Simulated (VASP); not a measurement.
Crystal: Sn2Ge.

```xyz
6
Lattice="4.4545 0.0000 0.0000 -2.2272 3.8577 0.0000 0.0000 0.0000 10.8392" Properties=species:S:1:pos:R:3 pbc="T T T"
Ge    0.0000    0.0000    9.6036
Ge    0.0000    0.0000    1.2356
Sn    2.2272    1.2859    5.9477
Sn    0.0000    2.5718    2.0538
Sn    2.2272    1.2859    8.7854
Sn    0.0000    2.5718    4.8915
```

Base run:

* Program: VASP 6.6.1
* Functional: r2SCAN
* Potentials or basis: VASP PAW PBE potentials, release 64 (Ge_d, Sn_d)
* Cutoff: 520 eV
* k mesh: 6 × 6 × 2
* Occupations: fermi-dirac, width 0.02 eV
* Spin: no spin polarisation

Its results: band gap on the k mesh zero (bands 42 and 43 overlap by 0.21 eV); pressure 0.0 GPa; largest force 0.008 eV/Å.

Task: The run is repeated on the same cell with these changes: functional from r2SCAN to PBE. What comes out?

Result: Band gap on the k mesh zero (bands 42 and 43 overlap by 0.20 eV); pressure 1.8 GPa; largest force 0.079 eV/Å.

Caveats: semilocal functionals underestimate gaps, and a narrow one can read as zero; spin-orbit coupling is left out, which moves the levels of the heavy elements; the PAW data sets were made with another functional, which shifts forces and pressure a little (at least some runs).

Wall-clock times with 6 atoms in the input: PBE single point, 2.5 min; r2SCAN single point, 12 min. They ran on one MPI rank of virtual AMD Turin. Launch command: `mpirun -np 1 vasp_std > vasp.out`. The times give a sense of scale, and aren't a controlled comparison. The hosts were shared with other jobs, which can slow a run.
